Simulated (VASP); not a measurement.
Set up this calculation in VASP 6.6.1, as the native input.

```
Task                   : single point
Functional             : PBE
Potentials or basis    : VASP PAW PBE potentials, release 64 (Mg, Li_sv)
Cutoff                 : 520 eV
k mesh                 : 3 × 3 × 1
Occupations            : gaussian, width 0.15 eV
Spin                   : no spin polarisation
Dipole correction      : no
Further INCAR settings : ALGO = Normal; EDIFF = 1e-06; NBANDS = 26
```

The structure of LiMg12 lies in POSCAR:

```
LiMg12
1.0
    6.4200000000      0.0000000000      0.0000000000
    3.2100000000      5.5598830000      0.0000000000
    0.0000000000      0.0000000000     18.2130400000
Mg Li
12 1
Direct
    0.0000000000      0.0000000000      0.0549057159
    0.5000000000      0.0000000000      0.0549057159
   -0.0000000450      0.5000000899      0.0549057159
    0.4999999550      0.5000000899      0.0549057159
   -0.1682318146      0.3360455607      0.1939167761
    0.3299224351      0.3357158775      0.1960257047
   -0.1683158218      0.8341506467      0.1964753276
    0.3334282745      0.8394369090      0.1947083518
    0.0054533641     -0.0003001862      0.3313841621
    0.5007951999      0.0082298494      0.3399336410
   -0.0053843387      0.5015758425      0.3433633814
    0.4912461654      0.5141942735      0.3300154175
    0.7090135113      0.2313284290      0.4576643987
```

These files were run (other wordings do the same):

INCAR

```
SYSTEM = LiMg12
PREC     = Accurate       ! precision mode
ENCUT    = 520            ! plane-wave cutoff, eV
EDIFF    = 1E-6           ! SCF threshold, eV
ISMEAR   = 0              ! smearing method
SIGMA    = 0.15           ! smearing width, eV
LREAL    = .FALSE.        ! projectors in reciprocal space
LASPH    = .TRUE.         ! aspherical terms in the spheres
NELM     = 80             ! most SCF steps
ALGO     = Normal         ! electronic algorithm
ISIF     = 2              ! what is computed and relaxed
LWAVE    = .FALSE.        ! write WAVECAR
LCHARG   = .FALSE.        ! write CHGCAR
GGA      = PE             ! functional
NBANDS   = 26             ! bands
```

KPOINTS

```
Automatic mesh
0
G
  3 3 1
  0 0 0
```

Potentials or basis: VASP PAW PBE potentials, release 64 (Mg, Li_sv).

The run is started by

```sh
$ cat potpaw_PBE.64/Mg/POTCAR potpaw_PBE.64/Li_sv/POTCAR > POTCAR
$ mpirun -np 1 vasp_std > vasp.out
```

It gave:

```json
{"Largest force": "0.029 eV/Å", "Band gap on the k mesh": "zero (an odd number of electrons rules out a gap without spin polarisation)"}
```

Caveat: the k points lie up to 0.38 Å⁻¹ apart, too coarse for converged energies and pressures of a metal; there is no dipole correction, which matters where the two faces differ.

Wall time 7.2 min on 1 thread of Intel Xeon 8259CL (shared host), peak memory 0.64 GiB.
